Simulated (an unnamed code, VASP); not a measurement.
MgO: VASP beside the unnamed code

File INCAR:

```
ALGO = Normal
EDIFF = 1E-7
ENCUT = 520
GGA = PE
ISIF = 2
ISMEAR = -1
LASPH = T
LCHARG = T
LELF = T
LREAL = F
LVHAR = T
LWAVE = F
NBANDS = 16
NELM = 100
PREC = Accurate
SIGMA = 0.02
```

Contents of KPOINTS:

```
k-points
0
Gamma
  12 12 6
```

File POSCAR:

```
MgO
1.0
    3.2882171868      0.0000000001      0.0000000000
   -1.6441085934      2.8476796169      0.0000000000
    0.0000000000      0.0000000000      5.0343664111
Mg O
2 2
Direct
    0.3333333333      0.6666666667     -0.0098385153
    0.6666666667      0.3333333333      0.4901614847
    0.3333333333      0.6666666667      0.3848385153
    0.6666666667      0.3333333333      0.8848385153
```

Input for the unnamed code:

```yaml
crystal:
  lattice:
    - [3.2882171868, 1.0e-10, 0.0]
    - [-1.6441085934, 2.8476796169, 0.0]
    - [0.0, 0.0, 5.0343664111]
  atoms:
    - { symbol: Mg, position: [0.3333333333, 0.6666666667, -0.0098385153] }
    - { symbol: Mg, position: [0.6666666667, 0.3333333333, 0.4901614847] }
    - { symbol: O, position: [0.3333333333, 0.6666666667, 0.3848385153] }
    - { symbol: O, position: [0.6666666667, 0.3333333333, 0.8848385153] }
kpoints:
  mp_grid: { grid: [12, 12, 6] }
  band_path:
    path:
      - [[0.0, 0.0, 0.0], [0.5, -4.08419899278e-17, -7.247553936001e-19], [0.3333333333333, 0.3333333333333, -4.831702623903e-19], [0.0, 0.0, 0.0], [4.5053128459e-36, -1.399676304459e-36, 0.5], [0.5, -4.07650759267e-17, 0.5], [0.3333333333333, 0.3333333333333, 0.5], [4.5053128459e-36, -1.399676304459e-36, 0.5]]
      - [[0.5, -4.07650759267e-17, 0.5], [0.5, -4.08419899278e-17, -7.247553936001e-19]]
      - [[0.3333333333333, 0.3333333333333, 0.5], [0.3333333333333, 0.3333333333333, -4.831702623903e-19]]
    npoints: 10
hamiltonian:
  xc: pbe
scf:
  occupations: { method: fermi_dirac, width: 0.02 }
  n_extra_bands: 5
output:
  forces: true
  stress: true
  eigenvalues: true
```

Alike in both runs: task single point; functional PBE; k mesh 12 × 12 × 6; occupations fermi-dirac, width 0.02 eV; no spin polarisation.

|  | VASP | unnamed code |
| --- | --- | --- |
| version | VASP 6.6.1 | unnamed code |
| potentials or method | VASP PAW PBE potentials, release 64 (Mg, O) | plane waves, PAW |
| plane-wave cutoff (eV) | 520 | 420 |
| valence electrons in the cell | 16 | 32 |

VASP gave:

| Property | Result |
| --- | --- |
| gap on the k mesh at the Fermi level (eV) | 3.54 |
| pressure (GPa) | 3.5 |
| traceless stress, the component that is largest in VASP (GPa) | -0.04 |
| rms of the force components (eV/Å) | 0.009 |

Problem. What did the unnamed code give for the same quantities?

Solution. gap on the k mesh at the Fermi level (eV): 3.56; pressure (GPa): 3.9; traceless stress, the component that is largest in VASP (GPa): -0.07; rms of the force components (eV/Å): 0.009.

Atom by atom the forces differ by 0.001 eV/Å (rms over components). The functional is the same, so the differences come from potentials, cutoffs and numerics. VASP's potentials hold 16 valence electrons a cell and the unnamed code's 32, so a difference there can come from the potentials and not from the codes.

Time and hardware:

|  | VASP | unnamed code |
| --- | --- | --- |
| wall time | not given | 9.6 s |
| run on | 1 core | 2 threads |
| processor | Intel Xeon Platinum 8375C (Ice Lake) | Arm Neoverse N1 |
| launch command | `mpirun -np 1 vasp_std > vasp.out` | `dft run input.yaml --threads 2 --pin off --max-ram 2211MiB --backend cpu --events-out ev --progress --plain --runs-dir out` |

Each run was timed once on a shared host, so it is rough. A run may also have computed things that aren't shown. The unnamed code was a development build.
